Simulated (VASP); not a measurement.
A run of VASP 6.6.1 is set up as follows.

The input INCAR:

```
  PREC = Accurate
  ENCUT = 600
  EDIFF = 1E-6
  ISMEAR = 0
  SIGMA = 0.02
  LREAL = F
  LASPH = T
  NELM = 100
  ALGO = Normal
  ISIF = 4
  LWAVE = F
  LCHARG = F
  GGA = PE
  IBRION = 2
  NSW = 50
  EDIFFG = -0.01
```

KPOINTS

```
Automatic mesh
0
Gamma
  6 6 6
```

File POSCAR:

```
Al2O3
1.0
    2.4281618164      1.4018998783      4.4178130100
   -2.4281618164      1.4018998783      4.4178130100
    0.0000000000     -2.8037997567      4.4178130100
Al O
4 6
Direct
    0.3521453632      0.3521453632      0.3521453632
    0.1478546368      0.1478546368      0.1478546368
    0.6478546368      0.6478546368      0.6478546368
    0.8521453632      0.8521453632      0.8521453632
    0.5561715225      0.9438284775      0.2500000000
    0.2500000000      0.5561715225      0.9438284775
    0.9438284775      0.2500000000      0.5561715225
    0.4438284775      0.0561715225      0.7500000000
    0.7500000000      0.4438284775      0.0561715225
    0.0561715225      0.7500000000      0.4438284775
```

Potentials or basis: VASP PAW PBE potentials, release 64 (Al, O).

Launch:

```sh
$ cat potpaw_PBE.64/Al/POTCAR potpaw_PBE.64/O/POTCAR > POTCAR
$ mpirun -np 1 vasp_std > vasp.out
```

What does it give for the band gap on the k mesh?

5.50 eV.

Final structure:
```xyz
10
Lattice="2.4272 1.4013 4.4214 -2.4272 1.4013 4.4214 0.0000 -2.8026 4.4214" Properties=species:S:1:pos:R:3 pbc="T T T"
Al    0.0000    0.0000    4.6718
Al    0.0000    0.0000    1.9604
Al    0.0000    0.0000    8.5925
Al    0.0000    0.0000   11.3039
O    -0.9424    1.4013    7.7375
O    -0.7424   -1.5168    7.7375
O     1.6848    0.1154    7.7375
O     0.9424   -1.4013    5.5268
O     0.7424    1.5168    5.5268
O    -1.6848   -0.1154    5.5268
```

The PBE cell relaxation behind this (10 atoms in its input) took 2 min of wall time on one MPI rank of Intel Xeon Platinum 8488C (Sapphire Rapids). The host was shared, so the time is rough.
